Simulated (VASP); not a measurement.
Set up this calculation in VASP 6.6.1, as the native input.

```
Task                   : single point
Functional             : LDA
Potentials or basis    : VASP PAW LDA potentials, release 64 (Au)
Cutoff                 : 400 eV
k mesh                 : 2 × 2 × 2
Occupations            : fermi-dirac, width 0.1 eV
Spin                   : no spin polarisation
Dipole correction      : no
Further INCAR settings : ALGO = Normal; EDIFF = 1e-06; NBANDS = 48
```

The structure of Au lies in POSCAR:

```
Au
1.0
   -3.3145400000      3.3145400000      3.3145400000
    3.3145400000     -3.3145400000      3.3145400000
    3.3145400000      3.3145400000     -3.3145400000
Au
7
Direct
    0.0000000000      0.0000000000      0.5000000000
    0.0000000000      0.5000000000      0.0000000000
    0.0000000000      0.5000000000      0.5000000000
    0.5000000000      0.0000000000      0.0000000000
    0.5000000000      0.0000000000      0.5000000000
    0.5000000000      0.5000000000      0.0000000000
    0.5000000000      0.5000000000      0.5000000000
```

This isn't the form of Au at room conditions, which is fcc.

The input as run:

INCAR

```
SYSTEM = Au
  PREC = Accurate
  ENCUT = 400
  EDIFF = 1E-6
  ISMEAR = -1
  SIGMA = 0.1
  LREAL = .False.
  LASPH = .True.
  NELM = 120
  ALGO = Normal
  ISIF = 2
  LWAVE = .False.
  LCHARG = .False.
  GGA = CA
  NBANDS = 48
  GGA_COMPAT = .False.
```

KPOINTS

```
regular mesh
0
Gamma
  2 2 2
  0 0 0
```

Potentials or basis: VASP PAW LDA potentials, release 64 (Au).

Run with:

```sh
$ cat potpaw_LDA.64/Au/POTCAR > POTCAR
$ mpirun -np 1 vasp_std > vasp.out
```

Results of the run:

The pressure is -15.2 GPa and the band gap on the k mesh is zero (an odd number of electrons rules out a gap without spin polarisation).

Caveat: the k points lie up to 0.67 Å⁻¹ apart, too coarse for converged energies and pressures of a metal; spin-orbit coupling is left out, which moves the levels of the heavy elements.

It took 20 s on 1 thread of Intel(R) Xeon(R) Processor (Emerald Rapids), with other jobs on the host, peak memory 0.18 GiB.
